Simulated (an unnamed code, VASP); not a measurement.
## Be7S in VASP and in the unnamed code

The input INCAR:

```
SYSTEM = Be7S
PREC     = Accurate       ! precision mode
ENCUT    = 600            ! plane-wave cutoff, eV
EDIFF    = 1E-7           ! SCF threshold, eV
ISMEAR   = 0              ! smearing method
SIGMA    = 0.2            ! smearing width, eV
LREAL    = .False.        ! projectors in reciprocal space
LASPH    = .True.         ! aspherical terms in the spheres
NELM     = 120            ! most SCF steps
ALGO     = Normal         ! electronic algorithm
ISIF     = 3              ! what is computed and relaxed
LWAVE    = .False.        ! write WAVECAR
LCHARG   = .False.        ! write CHGCAR
GGA      = PE             ! functional
IBRION   = 2              ! ionic algorithm
NSW      = 36             ! ionic steps
EDIFFG   = -0.08          ! ionic threshold
GGA_COMPAT= .False.      
NELMIN   = 4
```

The input KPOINTS:

```
Automatic mesh
0
Gamma
  4 4 4
  0 0 0
```

POSCAR

```
Be7S
1.0
    4.4220284600      0.0000000000      0.0000000000
    0.0000000000      4.4220284600      0.0000000000
    0.0000000000      0.0000000000      4.4220284600
Be S
7 1
Direct
    0.6713996900      0.0000000000      0.0000000000
    0.3286003100      0.0000000000      0.0000000000
    0.0000000000      0.6713996900      0.0000000000
    0.0000000000      0.3286003100      0.0000000000
    0.0000000000      0.0000000000      0.6713996900
    0.0000000000      0.0000000000      0.3286003100
    0.0000000000      0.0000000000      0.0000000000
    0.5000000000      0.5000000000      0.5000000000
```

Input for the unnamed code:

```yaml
crystal:
  lattice:
    - [4.42202846, 0.0, 0.0]
    - [0.0, 4.42202846, 0.0]
    - [0.0, 0.0, 4.42202846]
  atoms:
    - { symbol: Be, position: [0.67139969, 0.0, 0.0] }
    - { symbol: Be, position: [0.32860031, 0.0, 0.0] }
    - { symbol: Be, position: [0.0, 0.67139969, 0.0] }
    - { symbol: Be, position: [0.0, 0.32860031, 0.0] }
    - { symbol: Be, position: [0.0, 0.0, 0.67139969] }
    - { symbol: Be, position: [0.0, 0.0, 0.32860031] }
    - { symbol: Be, position: [0.0, 0.0, 0.0] }
    - { symbol: S, position: [0.5, 0.5, 0.5] }
basis:
  ecutwfc: 420
kpoints:
  mp_grid: { grid: [4, 4, 4] }
hamiltonian:
  xc: pbe
scf:
  occupations: { method: gaussian, width: 0.2 }
  lower_state_search: "off"
output:
  forces: true
  stress: true
  eigenvalues: true
relax:
  adjacent_minimum: "off"
  f_tol: 0.08
  max_steps: 16
  cell: { stress_tol: 0.8 }
```

Alike in both runs: task relaxation of cell and atoms; functional PBE; k mesh 4 × 4 × 4; occupations gaussian, width 0.2 eV; no spin polarisation.

|  | VASP | unnamed code |
| --- | --- | --- |
| version | VASP 6.6.1 | unnamed code |
| potentials or method | VASP PAW PBE potentials, release 64 (Be, S) | scalar-relativistic, plane waves, PAW |
| plane-wave cutoff (eV) | 600 | 420 |
| valence electrons in the cell | 20 | 20 |

VASP gave:

```
gap on the k mesh at the Fermi level, each at its own relaxed structure (eV)  : none
relaxed volume (Å³/atom)                                                      : 24.44
relaxed length of the cell vector where the two differ most in proportion (Å) : 5.804
```

Q: Estimate the unnamed code's values.

A: gap on the k mesh at the Fermi level, each at its own relaxed structure (eV): none; relaxed volume (Å³/atom): 24.18; relaxed length of the cell vector where the two differ most in proportion (Å): 5.783.

A gap of «none» marks a metal or a gap that the smearing closes.

Noted on VASP's run: the volume moved by over 15 %.

Time and hardware:

|  | VASP | unnamed code |
| --- | --- | --- |
| wall time | not given | 16 s |
| run on | 1 core | 1 thread |
| processor | Intel Xeon 8259CL | AMD EPYC 7R43 (Zen 3) |
| launch command | `mpirun -np 1 vasp_std > vasp.out` | `dft run input.yaml --threads 1 --pin off --max-ram 2560MiB --backend cpu --events-out ev --progress --plain --runs-dir out` |

Each time is that of a single run on a shared host, so it is rough. The unnamed code's time covers its whole relaxation, of 10 steps. The unnamed code was a development build.
